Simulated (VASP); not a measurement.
# CdTe (R3m) in VASP: further runs

CdTe is run at these levels: r2SCAN, HSE06; tasks: single point.

Program: VASP 6.6.1. These are calculated values, not measurements. Logs are shortened: lines on timing, memory, paths and dates and some standing lists are left out, and cuts for length are marked.

### 1 The cell of the first run

The structure is trigonal, space group R3m (No. 160). The conventional cell has a = 4.546 Å, b = 4.546 Å, c = 11.544 Å, α = 90.00°, β = 90.00°, γ = 120.00°. Cd (site symmetry 3m) has 4 Te at 2.81 to 2.83 Å within 3.7 Å. Within 3.7 Å of Te (site symmetry 3m) lie 4 Cd at 2.81 to 2.83 Å.

### 2 Single point, r2SCAN (epitaxial 111 strain -2.0%)

POSCAR reads:

```
CdTe
1.0
    0.0787128665      3.2930688804      3.2930688804
    3.2930688804      0.0787128665      3.2930688804
    3.2930688804      3.2930688804      0.0787128665
Cd Te
1 1
Direct
    0.0024198824      0.0024198824      0.0024198824
    0.2475801176      0.2475801176      0.2475801176
```

INCAR.step1 reads:

```
PREC = Accurate ; ENCUT = 520
ISMEAR = 0 ; SIGMA = 0.01
LREAL = F ; LASPH = T
NELM = 80 ; NBANDS = 16
GGA = PE ; ALGO = Normal
EDIFF = 1E-4 ; LWAVE = T
LCHARG = F
```

INCAR.step2 reads:

```
PREC = Accurate ; ENCUT = 520
EDIFF = 1E-6 ; ISMEAR = 0
SIGMA = 0.01 ; LREAL = F
LASPH = T ; NELM = 80
ALGO = Normal ; ISIF = 2
LWAVE = F ; LCHARG = F
METAGGA = R2SCAN ; LMIXTAU = T
NBANDS = 16 ; ISTART = 1
```

KPOINTS reads:

```
Automatic mesh
0
Gamma
  6 6 6
```

Potentials or basis: VASP PAW PBE potentials, release 64 (Cd, Te).

Command:

```sh
$ cat potpaw_PBE.64/Cd/POTCAR potpaw_PBE.64/Te/POTCAR > POTCAR
$ cp INCAR.step1 INCAR
$ mpirun -np 1 vasp_std > vasp.out
$ cp INCAR.step2 INCAR
$ mpirun -np 1 vasp_std > vasp.out
```

OUTCAR:

```text
PREC = Accurate
   ENCUT = 520
   EDIFF = 1E-6
   ISMEAR = 0
   LREAL = F
   LASPH = T
   NELM = 80
   ISIF = 2
   METAGGA = R2SCAN
   ISTART = 1

 ion  position               nearest neighbor table
   1  0.002  0.002  0.002-   2 2.81   2 2.81   2 2.81   2 2.83
   2  0.248  0.248  0.248-   1 2.81   1 2.81   1 2.81   1 2.83

  LATTYP: Found a trigonal (rhomboedric) cell.
 ALAT       =     4.6577678149
 COS(alpha) =     0.5237529685

  Lattice vectors:

 A1 = (   0.0787128665,   3.2930688804,   3.2930688804)
 A2 = (   3.2930688804,   0.0787128665,   3.2930688804)
 A3 = (   3.2930688804,   3.2930688804,   0.0787128665)

Analysis of symmetry for initial positions (statically):
=====================================================================
 Subroutine PRICEL returns:
 Original cell was already a primitive cell.

 Routine SETGRP: Setting up the symmetry group for a
 trigonal (rhombohedral) supercell.

 Subroutine GETGRP returns: Found  6 space group operations
 (whereof  6 operations were pure point group operations)
 out of a pool of 12 trial point group operations.

The static configuration has the point symmetry C_3v.

Analysis of symmetry for dynamics (positions and initial velocities):
=====================================================================
 Subroutine PRICEL returns:
 Original cell was already a primitive cell.

 Routine SETGRP: Setting up the symmetry group for a
 trigonal (rhombohedral) supercell.

 Subroutine GETGRP returns: Found  6 space group operations
 (whereof  6 operations were pure point group operations)
 out of a pool of 12 trial point group operations.

The dynamic configuration has the point symmetry C_3v.

 Subroutine INISYM returns: Found  6 space group operations
 (whereof  6 operations are pure point group operations),
 and found     1 'primitive' translations

----------------------------------------------------------------------------------------

                                     Primitive cell

  volume of cell :      68.8618

  direct lattice vectors                    reciprocal lattice vectors
     0.078712867  3.293068880  3.293068880    -0.157389247  0.153715060  0.153715060
     3.293068880  0.078712867  3.293068880     0.153715060 -0.157389247  0.153715060
     3.293068880  3.293068880  0.078712867     0.153715060  0.153715060 -0.157389247

  length of vectors
[... 81 lines left out ...]
   NELM   =     80;   NELMIN=  2; NELMDL=  0     # of ELM steps
   EDIFF  = 0.1E-05   stopping-criterion for ELM
   LREAL  =      F    real-space projection
   EDIFFG = 0.1E-04   stopping-criterion for IOM
   NSW    =      0    number of steps for IOM
   IBRION =     -1    ionic relax: 0-MD 1-quasi-New 2-CG
   NFREE  =      0    steps in history (QN), initial steepest desc. (CG)
   ISIF   =      2    stress and relaxation
   ISYM   =      2    0-nonsym 1-usesym 2-fastsym
   POTIM  = 0.5000    time-step for ionic-motion
   TEBEG  =    0.0;   TEEND  =   0.0 temperature during run
   PSTRESS=    0.0 pullay stress
   NELECT =      18.0000    total number of electrons
   NUPDOWN=      -1.0000    fix difference up-down
   EMIN   =  10.00;   EMAX   =-10.00  energy-range for DOS
   EFERMI =   0.00;   METHOD = LEGACY
   ISMEAR =     0;   SIGMA  =   0.01  broadening in eV -4-tet -1-fermi 0-gaus
   EFERMI_NEDOS =   21; number of points for ismear=-14 and -15
   IALGO  =     38    algorithm
   IMIX   =      4    mixing-type and parameters
     AMIX     =   0.40;   BMIX     =  1.00
     AMIX_MAG =   1.60;   BMIX_MAG =  1.00
  volume/ion in A,a.u.               =      34.43       232.35
  Fermi-wavevector in a.u.,A,eV,Ry     =   1.046742  1.978055 14.907472  1.095668
  Thomas-Fermi vector in A             =   2.181593
   LORBIT       =      0    0 simple, 1 ext, 2 COOP (PROOUT), +10 PAW based schemes
   METAGGA = R2SCAN    functional components
   LHFCALC =     F    Hartree Fock is set to
   AEXX    =    0.0000 exact exchange contribution
   IVDW    =     0    specifies the selected vdW correction
   LEPSILON=     F    determine dielectric tensor
   LRPA    =     F    only Hartree local field effects (RPA)
 non-spin polarized calculation
 Gauss-broadening in eV      SIGMA  =   0.01
  energy-cutoff  :      520.00
  volume of cell :       68.86
 maximum number of plane-waves:      1892
 NGX is ok and might be reduce to    36
   NGX = 17   NGY = 17   NGZ = 17

 number of electron      17.9999999 magnetization

 Free energy of the ion-electron system (eV)
  ---------------------------------------------------
  ext. energy  EPLUGINS =         0.00000000
  ---------------------------------------------------
  free energy    TOTEN  =       -46.62751672 eV

  energy without entropy =      -46.62751672  energy(sigma->0) =      -46.62751672

 E-fermi :   2.1512     XC(G=0):  -9.0496

 val. band max:        2.0650721661   @ k =   0.0000   0.0000   0.0000
 cond. band min:       3.2111491608   @ k =   0.0000   0.0000   0.0000
 fundamental gap:      1.1460769947
 Fermi energy:         2.1511503807

 k-point     1 :       0.0000    0.0000    0.0000
  band No.  band energies     occupation
      1      -9.4587      2.00000
      2      -6.5319      2.00000
      3      -6.5244      2.00000
      4      -6.5244      2.00000
      5      -6.2532      2.00000
      6      -6.2532      2.00000
[... 433 lines left out ...]
      3      -6.3844      2.00000
      4      -6.3017      2.00000
      5      -6.2392      2.00000
      6      -5.6815      2.00000
[... 8 lines left out ...]
     15      13.4360      0.00000
     16      14.0115      0.00000

 [... further k-points ...]

------------------------ aborting loop because EDIFF is reached ----------------------------------------

  FORCE on cell =-STRESS in cart. coord.  units (eV):
  Direction    XX          YY          ZZ          XY          YZ          ZX
  --------------------------------------------------------------------------------------
  -------------------------------------------------------------------------------------
  Total        0.4773256      0.4773256      0.4773256     -0.2132365     -0.2132365     -0.2132365
  in kB       11.1057255     11.1057255     11.1057255     -4.9612799     -4.9612799     -4.9612799
  external PRESSURE =      11.1057255 kB  Pullay stress =       0.0000000 kB

 VOLUME and BASIS-vectors are now :
 -----------------------------------------------------------------------------
  energy-cutoff  :      520.00
  volume of cell :       68.86
      direct lattice vectors                 reciprocal lattice vectors
     0.078712867  3.293068880  3.293068880    -0.157389247  0.153715060  0.153715060
     3.293068880  0.078712867  3.293068880     0.153715060 -0.157389247  0.153715060
     3.293068880  3.293068880  0.078712867     0.153715060  0.153715060 -0.157389247

 POSITION                                       TOTAL-FORCE (eV/Angst)
 -----------------------------------------------------------------------------------
      0.01613      0.01613      0.01613         0.001367      0.001367      0.001367
      1.65008      1.65008      1.65008        -0.001367     -0.001367     -0.001367
 -----------------------------------------------------------------------------------
    total drift:                                0.000011      0.000011      0.000011

  FREE ENERGIE OF THE ION-ELECTRON SYSTEM (eV)
  ---------------------------------------------------
  free  energy   TOTEN  =       -46.6275167173 eV

  energy  without entropy=      -46.6275167173  energy(sigma->0) =      -46.62751672
```

Wall time 84 s (1 thread of AMD EPYC 9R45 (Zen 5), shared host); peak memory 0.2 GiB.

Results:

```yaml
Free_energy: -46.6275 eV
Pressure: 1.1 GPa
Band_gap_on_the_k_mesh: 1.15 eV
```

Forces in eV/Å, atoms in the order of the input:
```
Cd   0.001  0.001  0.001
Te  -0.001 -0.001 -0.001
```

Caveat: the cell differs from its parent crystal (epitaxial 111 strain -2.0%); the PAW data sets were made with another functional, which shifts forces and pressure a little; spin-orbit coupling is left out, which moves the levels of the heavy elements.

### 3 Single point, HSE06 (epitaxial 111 strain -2.0%)

POSCAR is that of step 2.

INCAR.step1 reads:

```
SYSTEM = CdTe
  PREC = Accurate
  ENCUT = 520
  EDIFF = 1E-5
  ISMEAR = 0
  SIGMA = 0.01
  LREAL = .False.
  LASPH = .True.
  NELM = 100
  ALGO = Normal
  ISIF = 2
  LWAVE = .True.
  LCHARG = .False.
  NBANDS = 16
  GGA = PE
```

INCAR.step2 reads:

```
SYSTEM = CdTe
  PREC = Accurate
  ENCUT = 520
  EDIFF = 1E-7
  ISMEAR = 0
  SIGMA = 0.01
  LREAL = .False.
  LASPH = .True.
  NELM = 100
  ALGO = Normal
  ISIF = 2
  LWAVE = .False.
  LCHARG = .False.
  GGA = PE
  LHFCALC = .True.
  HFSCREEN = 0.2079
  PRECFOCK = Normal
  NBANDS = 16
  ISTART = 1
```

KPOINTS reads:

```
Automatic mesh
0
Gamma
  4 4 4
  0 0 0
```

Potentials or basis: VASP PAW PBE potentials, release 64 (Cd, Te).

Command:

```sh
$ cat potpaw_PBE.64/Cd/POTCAR potpaw_PBE.64/Te/POTCAR > POTCAR
$ cp INCAR.step1 INCAR
$ mpirun -np 1 vasp_std > vasp.out
$ cp INCAR.step2 INCAR
$ mpirun -np 1 vasp_std > vasp.out
```

Wall time 12 min (1 thread of AMD EPYC 9R45 (Zen 5), shared host); peak memory 0.3 GiB.

Results (log left out):

| Property | Result |
| --- | --- |
| Free energy | -5.9782 eV |
| Pressure | 1.3 GPa |
| Largest force | 0.008 eV/Å |
| Band gap on the k mesh | 1.44 eV |

Forces in eV/Å, atoms in the order of the input:
```
Cd  -0.005 -0.005 -0.005
Te   0.005  0.005  0.005
```

Stress tensor (GPa, compression positive):
```
 1.27 -0.50 -0.50
-0.50  1.27 -0.50
-0.50 -0.50  1.27
```

Levels at points of the mesh, in eV from the valence-band top:
| k point | band 7 | band 8 | band 9 | band 10 | band 11 | band 12 |
| --- | --- | --- | --- | --- | --- | --- |
| (0.00, 0.00, 0.00) | -0.22 | 0.00 | 0.00 | 1.44 | 5.21 | 5.53 |
| (0.50, 0.00, 0.00) | -4.70 | -0.99 | -0.83 | 2.45 | 5.91 | 5.96 |
| (0.50, 0.50, 0.00) | -4.60 | -2.12 | -1.92 | 3.12 | 3.50 | 9.69 |
| (0.50, 0.50, 0.50) | -4.81 | -0.76 | -0.76 | 2.79 | 6.15 | 6.15 |

Caveat: the k points lie up to 0.42 Å⁻¹ apart; the cell differs from its parent crystal (epitaxial 111 strain -2.0%); the PAW data sets were made with another functional, which shifts forces and pressure a little; spin-orbit coupling is left out, which moves the levels of the heavy elements.

### 4 Single point, HSE06 (epitaxial 111 strain +2.0%)

POSCAR reads:

```
CdTe
1.0
   -0.0795542853      3.2659999332      3.2659999332
    3.2659999332     -0.0795542853      3.2659999332
    3.2659999332      3.2659999332     -0.0795542853
Cd Te
1 1
Direct
   -0.0023408822     -0.0023408822     -0.0023408822
    0.2523408822      0.2523408822      0.2523408822
```

INCAR.step1 reads:

```
SYSTEM = CdTe
PREC = Accurate
ENCUT = 520
EDIFF = 1E-5
ISMEAR = 0
SIGMA = 0.01
LREAL = .FALSE.
LASPH = .TRUE.
NELM = 80
ALGO = Normal
ISIF = 2
LWAVE = .TRUE.
LCHARG = .FALSE.
GGA = PE
NBANDS = 16
```

INCAR.step2 reads:

```
SYSTEM = CdTe
PREC = Accurate
ENCUT = 520
EDIFF = 1E-6
ISMEAR = 0
SIGMA = 0.01
LREAL = .FALSE.
LASPH = .TRUE.
NELM = 80
ALGO = Normal
ISIF = 2
LWAVE = .FALSE.
LCHARG = .FALSE.
GGA = PE
LHFCALC = .TRUE.
HFSCREEN = 0.2079
PRECFOCK = Normal
ISTART = 1
NBANDS = 16
```

KPOINTS reads:

```
regular mesh
0
G
  4 4 4
  0 0 0
```

Potentials or basis: VASP PAW PBE potentials, release 64 (Cd, Te).

Command:

```sh
$ cat potpaw_PBE.64/Cd/POTCAR potpaw_PBE.64/Te/POTCAR > POTCAR
$ cp INCAR.step1 INCAR
$ mpirun -np 1 vasp_std > vasp.out
$ cp INCAR.step2 INCAR
$ mpirun -np 1 vasp_std > vasp.out
```

OUTCAR:

```text
SYSTEM = CdTe
   PREC = Accurate
   ENCUT = 520
   EDIFF = 1E-6
   ISMEAR = 0
   LREAL = .FALSE.
   LASPH = .TRUE.
   NELM = 80
   ISIF = 2
   GGA = PE
   LHFCALC = .TRUE.
   HFSCREEN = 0.2079
   PRECFOCK = Normal
   ISTART = 1

 ion  position               nearest neighbor table
   1  0.998  0.998  0.998-   2 2.85   2 2.87   2 2.87   2 2.87
   2  0.252  0.252  0.252-   1 2.85   1 2.87   1 2.87   1 2.87

  LATTYP: Found a trigonal (rhomboedric) cell.
 ALAT       =     4.6195064684
[... 433 lines left out ...]
------------------------ aborting loop because EDIFF is reached ----------------------------------------

  FORCE on cell =-STRESS in cart. coord.  units (eV):
  Direction    XX          YY          ZZ          XY          YZ          ZX
  --------------------------------------------------------------------------------------
  -------------------------------------------------------------------------------------
  Total       -0.3149518     -0.3149518     -0.3149518      0.2086552      0.2086552      0.2086552
  in kB       -6.9870553     -6.9870553     -6.9870553      4.6289161      4.6289161      4.6289161
  external PRESSURE =      -6.9870553 kB  Pullay stress =       0.0000000 kB

 VOLUME and BASIS-vectors are now :
 -----------------------------------------------------------------------------
  energy-cutoff  :      520.00
  volume of cell :       72.22
      direct lattice vectors                 reciprocal lattice vectors
    -0.079554285  3.265999933  3.265999933    -0.147609426  0.151294712  0.151294712
     3.265999933 -0.079554285  3.265999933     0.151294712 -0.147609426  0.151294712
     3.265999933  3.265999933 -0.079554285     0.151294712  0.151294712 -0.147609426

 POSITION                                       TOTAL-FORCE (eV/Angst)
 -----------------------------------------------------------------------------------
      6.43734      6.43734      6.43734         0.005632      0.005632      0.005632
      1.62822      1.62822      1.62822        -0.005632     -0.005632     -0.005632
 -----------------------------------------------------------------------------------
    total drift:                                0.000380      0.000378      0.000380

  FREE ENERGIE OF THE ION-ELECTRON SYSTEM (eV)
  ---------------------------------------------------
  free  energy   TOTEN  =        -5.9841259018 eV

  energy  without entropy=       -5.9841259018  energy(sigma->0) =       -5.98412590
```

OSZICAR.step1:

```text
N       E                     dE             d eps       ncg     rms          rms(c)
DAV:   1     0.102665405627E+03    0.10267E+03   -0.83358E+03   416   0.973E+02
DAV:   2    -0.132248796745E+01   -0.10399E+03   -0.98948E+02   520   0.237E+02
DAV:   3    -0.496328959695E+01   -0.36408E+01   -0.36358E+01   472   0.463E+01
DAV:   4    -0.499844209465E+01   -0.35152E-01   -0.35150E-01   664   0.397E+00
DAV:   5    -0.499853096603E+01   -0.88871E-04   -0.88871E-04   496   0.186E-01    0.493E+00
DAV:   6    -0.476322832350E+01    0.23530E+00   -0.39264E-01   520   0.709E+00    0.415E+00
DAV:   7    -0.474607218851E+01    0.17156E-01   -0.11020E-01   472   0.210E+00    0.165E+00
DAV:   8    -0.474727346120E+01   -0.12013E-02   -0.10801E-02   464   0.114E+00    0.469E-01
DAV:   9    -0.474769813316E+01   -0.42467E-03   -0.99482E-04   520   0.309E-01    0.104E-01
DAV:  10    -0.474777916214E+01   -0.81029E-04   -0.12263E-04   520   0.998E-02    0.551E-02
DAV:  11    -0.474782931357E+01   -0.50151E-04   -0.91740E-05   480   0.551E-02    0.365E-02
DAV:  12    -0.474782816100E+01    0.11526E-05   -0.33105E-06   400   0.134E-02
   1 F= -.47478282E+01 E0= -.47478282E+01  d E =-.718432E-12
```

Wall time 7.3 min (1 thread of AMD EPYC 9R45 (Zen 5), shared host); peak memory 0.3 GiB.

Results:

| Property | Result |
| --- | --- |
| Free energy | -5.9841 eV |
| Pressure | -0.7 GPa |
| Largest force | 0.010 eV/Å |
| Band gap on the k mesh | 1.25 eV |

Forces on the atoms (eV/Å):
```
Cd   0.006  0.006  0.006
Te  -0.006 -0.006 -0.006
```

Stress tensor (GPa, compression positive):
```
-0.70  0.46  0.46
 0.46 -0.70  0.46
 0.46  0.46 -0.70
```

Caveat: the cell differs from its parent crystal (epitaxial 111 strain +2.0%); the PAW data sets were made with another functional, which shifts forces and pressure a little; spin-orbit coupling is left out, which moves the levels of the heavy elements.

### 5 Overview

| level | cell | k mesh | grid for exact exchange (PRECFOCK) | share of exact exchange | screening parameter | gap on the mesh (eV) | pressure (GPa) | largest force (eV/Å) |
| --- | --- | --- | --- | --- | --- | --- | --- | --- |
| r2SCAN | a = 4.658 Å, angles 58.4°, 2 atoms, epitaxial 111 strain -2.0% | 6 × 6 × 6 | - | - | - | 1.15 | 1.1 | - |
| HSE06 | a = 4.658 Å, angles 58.4°, 2 atoms, epitaxial 111 strain -2.0% | 4 × 4 × 4 | Normal | 0.25 | 0.2079 1/Å | 1.44 | 1.3 | 0.01 |
| HSE06 | a = 4.620 Å, angles 61.6°, 2 atoms, epitaxial 111 strain +2.0% | 4 × 4 × 4 | Normal | 0.25 | 0.2079 1/Å | 1.25 | -0.7 | 0.01 |

Alike in all rows: task single point; potentials or basis VASP PAW PBE potentials, release 64 (Cd, Te); no spin polarisation; cutoff (eV) 520; smearing gaussian 0.01 eV.

Caveats: some runs use coarse meshes; the PAW data sets were made with another functional, which shifts forces and pressure a little; spin-orbit coupling is left out, which moves the levels of the heavy elements.

Total energies depend on the potentials used, so only differences within one code and one set of settings carry meaning.
